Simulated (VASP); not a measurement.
CdSe, 2 atoms in the cell. The structure is cubic, space group F-43m (No. 216). The conventional cell has a = 6.141 Å, b = 6.141 Å, c = 6.141 Å, α = 90.00°, β = 90.00°, γ = 90.00°. Within 3.5 Å of Cd (site symmetry -43m) lie 4 Se at 2.66 Å. Within 3.5 Å of Se (site symmetry -43m) lie 4 Cd at 2.66 Å. 

| Property | Result |
| --- | --- |
| Program | VASP 6.6.1 |
| Task | single point |
| Functional | r2SCAN |
| Potentials or basis | VASP PAW PBE potentials, release 64 (Cd, Se) |
| Cutoff | 550 eV |
| k mesh | 3 × 3 × 3, shifted |
| Occupations | gaussian, width 0.01 eV |
| Spin | no spin polarisation |
| Dipole correction | no |
| Further INCAR settings | ALGO = Normal; EDIFF = 1e-06; NBANDS = 16; ISYM = 0 |

Potentials or basis: VASP PAW PBE potentials, release 64 (Cd, Se).

Command:

```sh
$ cat potpaw_PBE.64/Cd/POTCAR potpaw_PBE.64/Se/POTCAR > POTCAR
$ cp INCAR.step1 INCAR
$ mpirun -np 1 vasp_std > vasp.out
$ cp INCAR.step2 INCAR
$ mpirun -np 1 vasp_std > vasp.out
```

Hardware: 1 thread of Intel(R) Xeon(R) Processor (Emerald Rapids) (shared host).

Question: Estimate the wall time of this run.

Answer: Run time: 7.4 min on 1 thread of Intel(R) Xeon(R) Processor (Emerald Rapids), with other jobs on the host, peak memory 0.25 GiB. Counts: k points 56.
